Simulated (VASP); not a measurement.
Crystal: Cd2SeO.

```xyz
4
Lattice="4.0169 -0.1183 0.0000 -0.1183 4.0169 0.0000 0.0000 0.0000 5.3611" Properties=species:S:1:pos:R:3 pbc="T T T"
O     0.0000    0.0000    0.0000
Cd   -0.0591    2.0085    4.3549
Cd    2.0085   -0.0591    1.0062
Se    1.9493    1.9493    2.6805
```

This cell differs from its parent crystal: shear xy strain -5.9%.

Base run:

* Program: VASP 6.6.1
* Functional: r2SCAN
* Potentials or basis: VASP PAW PBE potentials, release 64 (O, Cd, Se)
* Cutoff: 520 eV
* k mesh: 6 × 6 × 6
* Occupations: fermi-dirac, width 0.02 eV
* Spin: no spin polarisation

Its results: band gap on the k mesh 0.08 eV, indirect (least direct gap 0.15 eV); pressure 0.6 GPa; largest force 0.049 eV/Å.

Q: The run is repeated on the same cell with these changes: functional from r2SCAN to PBE. What comes out?

A: Band gap on the k mesh 0.07 eV, indirect (least direct gap 0.15 eV); pressure 3.0 GPa; largest force 0.126 eV/Å.

Caveats: the PAW data sets were made with another functional, which shifts forces and pressure a little (some runs).

A k mesh can miss the band edges.

Wall time of the runs with 4 atoms in the input: PBE single point, 64 s; r2SCAN single point, 4.4 min. They ran on one MPI rank of Intel Xeon Platinum 8124M (Skylake/Cascade Lake). Launch command: `mpirun -np 1 vasp_std > vasp.out`. The times give a sense of scale, and aren't a controlled comparison. The hosts were shared with other jobs.
